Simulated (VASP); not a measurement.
# NbP2 (P6/mmm) in VASP: a series of runs, part 2 of 2

VASP 6.6.1. Earlier steps stand in the parts before.

## Step 3: Single point, PBE

This run uses another cell than the first one, of 14.87 Å³/atom.

INCAR

```
SYSTEM = NbP2
PREC = Accurate ; ENCUT = 500
EDIFF = 1E-6 ; ISMEAR = 0
SIGMA = 0.1 ; LREAL = .FALSE.
LASPH = .TRUE. ; NELM = 120
ALGO = Normal ; ISIF = 2
LWAVE = .FALSE. ; LCHARG = .FALSE.
GGA = PE ; NBANDS = 18
GGA_COMPAT = .FALSE.
```

KPOINTS

```
Automatic mesh
0
G
  12 12 16
  0 0 0
```

POSCAR

```
NbP2
1.0
    4.1631487892      0.0000000000      0.0000000000
   -2.0815743946      3.6053926112      0.0000000000
    0.0000000000      0.0000000000      2.9717555540
Nb P
1 2
Direct
    0.0000000000      0.0000000000      0.0000000000
    0.6666666667      0.3333333333      0.5000000000
    0.3333333333      0.6666666667      0.5000000000
```

Potentials or basis: VASP PAW PBE potentials, release 64 (Nb_sv, P).

On the command line:

```
$ cat potpaw_PBE.64/Nb_sv/POTCAR potpaw_PBE.64/P/POTCAR > POTCAR
$ mpirun -np 1 vasp_std > vasp.out
```

OUTCAR:

```text
SYSTEM = NbP2
   PREC = Accurate
   ENCUT = 500
   EDIFF = 1E-6
   ISMEAR = 0
   LREAL = .FALSE.
   LASPH = .TRUE.
   NELM = 120
   ISIF = 2
   GGA = PE

 ion  position               nearest neighbor table
   1  0.000  0.000  0.000-   2 2.83   3 2.83   2 2.83   3 2.83   2 2.83   2 2.83   3 2.83   3 2.83
                             2 2.83   2 2.83   3 2.83   3 2.83
   2  0.667  0.333  0.500-   3 2.40   3 2.40   3 2.40   1 2.83   1 2.83   1 2.83   1 2.83   1 2.83
                             1 2.83
   3  0.333  0.667  0.500-   2 2.40   2 2.40   2 2.40   1 2.83   1 2.83   1 2.83   1 2.83   1 2.83
                             1 2.83

  LATTYP: Found a hexagonal cell.
 ALAT       =     4.1631487892
 C/A-ratio  =     0.7138240079

  Lattice vectors:

 A1 = (   4.1631487892,   0.0000000000,   0.0000000000)
 A2 = (  -2.0815743946,   3.6053926112,   0.0000000000)
 A3 = (   0.0000000000,   0.0000000000,   2.9717555540)

Analysis of symmetry for initial positions (statically):
=====================================================================
 Subroutine PRICEL returns:
 Original cell was already a primitive cell.

 Routine SETGRP: Setting up the symmetry group for a
 hexagonal supercell.

 Subroutine GETGRP returns: Found 24 space group operations
 (whereof 24 operations were pure point group operations)
 out of a pool of 24 trial point group operations.

The static configuration has the point symmetry D_6h.

Analysis of symmetry for dynamics (positions and initial velocities):
=====================================================================
 Subroutine PRICEL returns:
 Original cell was already a primitive cell.

 Routine SETGRP: Setting up the symmetry group for a
 hexagonal supercell.

 Subroutine GETGRP returns: Found 24 space group operations
 (whereof 24 operations were pure point group operations)
 out of a pool of 24 trial point group operations.

The dynamic configuration has the point symmetry D_6h.

 Subroutine INISYM returns: Found 24 space group operations
 (whereof 24 operations are pure point group operations),
[... 118 lines left out ...]
     AMIX_MAG =   1.60;   BMIX_MAG =  1.00
  volume/ion in A,a.u.               =      14.87       100.34
  Fermi-wavevector in a.u.,A,eV,Ry     =   1.312769  2.480773 23.447763  1.723362
  Thomas-Fermi vector in A             =   2.443138
   LORBIT       =      0    0 simple, 1 ext, 2 COOP (PROOUT), +10 PAW based schemes
   GGA     = PE    functional components
   LHFCALC =     F    Hartree Fock is set to
   AEXX    =    0.0000 exact exchange contribution
   IVDW    =     0    specifies the selected vdW correction
   LEPSILON=     F    determine dielectric tensor
   LRPA    =     F    only Hartree local field effects (RPA)
 non-spin polarized calculation
 Gauss-broadening in eV      SIGMA  =   0.10
  energy-cutoff  :      500.00
  volume of cell :       44.61
 maximum number of plane-waves:      1157
   NGX = 15   NGY = 15   NGZ = 11

 number of electron      22.9999998 magnetization

 Free energy of the ion-electron system (eV)
  ---------------------------------------------------
  ext. energy  EPLUGINS =         0.00000000
  ---------------------------------------------------
  free energy    TOTEN  =       -20.71641801 eV

  energy without entropy =      -20.70737874  energy(sigma->0) =      -20.71189838

 E-fermi :  11.5201     XC(G=0): -12.0812

 val. band max:       11.5185494821   @ k =   0.4167   0.0000   0.4375
 cond. band min:      11.5287914065   @ k =   0.3333   0.0833   0.5000
 fundamental gap:      0.0102419244
 Fermi energy:        11.5200577426

 k-point     1 :       0.0000    0.0000    0.0000
  band No.  band energies     occupation
      1     -43.9080      2.00000
      2     -19.9974      2.00000
      3     -19.9974      2.00000
      4     -19.6349      2.00000
      5      -3.7630      2.00000
      6       4.5253      2.00000
[... 481 lines left out ...]
      5      -2.5437      2.00000
      6       0.6428      2.00000
[... 10 lines left out ...]
     17      16.1884      0.00000
     18      17.2719      0.00000

 [... further k-points ...]

------------------------ aborting loop because EDIFF is reached ----------------------------------------

  FORCE on cell =-STRESS in cart. coord.  units (eV):
  Direction    XX          YY          ZZ          XY          YZ          ZX
  --------------------------------------------------------------------------------------
  -------------------------------------------------------------------------------------
  Total       -0.0956269     -0.0956269     -0.0720188     -0.0000000      0.0000000      0.0000000
  in kB       -3.4348131     -3.4348131     -2.5868370     -0.0000000      0.0000000      0.0000000
  external PRESSURE =      -3.1521544 kB  Pullay stress =       0.0000000 kB

 VOLUME and BASIS-vectors are now :
 -----------------------------------------------------------------------------
  energy-cutoff  :      500.00
  volume of cell :       44.61
      direct lattice vectors                 reciprocal lattice vectors
     4.163148789  0.000000000  0.000000000     0.240202801  0.138681152  0.000000000
    -2.081574395  3.605392611  0.000000000     0.000000000  0.277362304  0.000000000
     0.000000000  0.000000000  2.971755554     0.000000000  0.000000000  0.336501432

 POSITION                                       TOTAL-FORCE (eV/Angst)
 -----------------------------------------------------------------------------------
      0.00000      0.00000      0.00000         0.000000      0.000000      0.000000
      2.08157      1.20180      1.48588         0.000000      0.000000      0.000000
     -0.00000      2.40360      1.48588        -0.000000     -0.000000     -0.000000
 -----------------------------------------------------------------------------------
    total drift:                                0.000000     -0.000000      0.000000

  FREE ENERGIE OF THE ION-ELECTRON SYSTEM (eV)
  ---------------------------------------------------
  free  energy   TOTEN  =       -20.7164180093 eV

  energy  without entropy=      -20.7073787440  energy(sigma->0) =      -20.71189838
```

OSZICAR:

```text
N       E                     dE             d eps       ncg     rms          rms(c)
DAV:   1     0.159372297053E+03    0.15937E+03   -0.11268E+04  6164   0.117E+03
DAV:   2    -0.133963654309E+02   -0.17277E+03   -0.16879E+03  7958   0.369E+02
DAV:   3    -0.216790942253E+02   -0.82827E+01   -0.80858E+01 10110   0.653E+01
DAV:   4    -0.219501356081E+02   -0.27104E+00   -0.26978E+00  8690   0.108E+01
DAV:   5    -0.219607021673E+02   -0.10567E-01   -0.10557E-01  9798   0.209E+00    0.107E+01
DAV:   6    -0.209232844214E+02    0.10374E+01   -0.99587E+00  9356   0.182E+01    0.520E+00
DAV:   7    -0.207344795856E+02    0.18880E+00   -0.14704E+00  8982   0.772E+00    0.336E+00
DAV:   8    -0.207168284317E+02    0.17651E-01   -0.12392E-01  8884   0.270E+00    0.361E-01
DAV:   9    -0.207163335870E+02    0.49484E-03   -0.89612E-03  9284   0.766E-01    0.182E-01
DAV:  10    -0.207164267847E+02   -0.93198E-04   -0.10156E-03  9028   0.278E-01    0.508E-02
DAV:  11    -0.207164150211E+02    0.11764E-04   -0.24554E-04  9256   0.123E-01    0.366E-02
DAV:  12    -0.207164179180E+02   -0.28969E-05   -0.31904E-05  8734   0.456E-02    0.529E-03
DAV:  13    -0.207164180093E+02   -0.91371E-07   -0.99160E-07  4464   0.113E-02
   1 F= -.20716418E+02 E0= -.20711898E+02  d E =-.903927E-02
```

Wall time 2.1 min (1 thread of Intel Xeon (Emerald Rapids), shared host); peak memory 0.25 GiB.

Results:

```yaml
Free_energy: -20.7164 eV
Pressure: -0.3 GPa
Band_gap_on_the_k_mesh: zero (an odd number of electrons rules out a gap without spin polarisation)
```

Caveat: an odd number of electrons without spin polarisation forces a metal; a magnetic or distorted state may lie lower.

## Step 4: Single point, PBE

INCAR

```
SYSTEM = NbP2
PREC = Accurate
ENCUT = 500
EDIFF = 1E-6
ISMEAR = 0
SIGMA = 0.1
LREAL = .FALSE.
LASPH = .TRUE.
NELM = 120
ALGO = Normal
ISIF = 2
LWAVE = .FALSE.
LCHARG = .FALSE.
GGA = PE
NBANDS = 18
GGA_COMPAT = .FALSE.
```

KPOINTS

```
regular mesh
0
G
  6 6 6
  0 0 0
```

POSCAR

```
NbP2
1.0
    4.1470465966      0.0000000000      0.0000000000
   -2.0735232983      3.5914477033      0.0000000000
    0.0000000000      0.0000000000      3.0123060365
Nb P
1 2
Direct
    0.0000000000      0.0000000000      0.0000000000
    0.6666666667      0.3333333333      0.5000000000
    0.3333333333      0.6666666667      0.5000000000
```

On the command line:

```
$ cat potpaw_PBE.64/Nb_sv/POTCAR potpaw_PBE.64/P/POTCAR > POTCAR
$ mpirun -np 1 vasp_std > vasp.out
```

Wall time 15 s (1 thread of Intel Xeon 8481C, shared host); peak memory 0.16 GiB.

It converged, with:

- Free energy: -20.7150 eV
- Pressure: -0.4 GPa
- Band gap on the k mesh: zero (an odd number of electrons rules out a gap without spin polarisation)

Stress tensor (GPa, compression positive):
```
-0.40  0.00  0.00
 0.00 -0.40  0.00
 0.00  0.00 -0.28
```

Levels at points of the mesh, in eV from the Fermi level:
| k point | band 9 | band 10 | band 11 | band 12 | band 13 | band 14 | band 15 | band 16 |
| --- | --- | --- | --- | --- | --- | --- | --- | --- |
| (0.00, 0.00, 0.00) | -2.89 | -1.06 | -1.06 | -0.55 | 1.34 | 1.34 | 2.97 | 2.97 |
| (0.50, 0.00, 0.00) | -1.38 | -1.06 | -1.03 | 1.01 | 2.13 | 2.26 | 2.68 | 4.92 |
| (0.00, 0.00, 0.50) | -4.27 | -3.91 | -3.91 | -1.43 | -1.43 | -1.13 | 4.10 | 6.79 |
| (0.50, 0.00, 0.50) | -5.57 | -2.00 | 0.58 | 0.79 | 1.25 | 1.61 | 2.88 | 4.16 |

Caveat: an odd number of electrons without spin polarisation forces a metal; a magnetic or distorted state may lie lower.

## Step 5: Overview

| cell | k mesh | gap on the mesh (eV) | pressure (GPa) |
| --- | --- | --- | --- |
| a = 4.096, b = 4.096, c = 3.085 Å, angles 90.0, 90.0, 120.0°, 3 atoms | 6 × 6 × 4 | none | -0.2 |
| a = 4.163, b = 4.163, c = 2.972 Å, angles 90.0, 90.0, 120.0°, 3 atoms | 12 × 12 × 16 | none | -0.3 |
| a = 4.147, b = 4.147, c = 3.012 Å, angles 90.0, 90.0, 120.0°, 3 atoms | 6 × 6 × 6 | none | -0.4 |

Alike in all rows: task single point; level PBE; potentials or basis VASP PAW PBE potentials, release 64 (Nb_sv, P); no spin polarisation; cutoff (eV) 500; smearing gaussian 0.1 eV.

Caveats: some runs use coarse meshes; an odd number of electrons without spin polarisation forces a metal; a magnetic or distorted state may lie lower.

Absolute energies hang on the potentials; compare differences alone.

The gap in the log of VASP goes by the Fermi energy; the results here count the filled bands.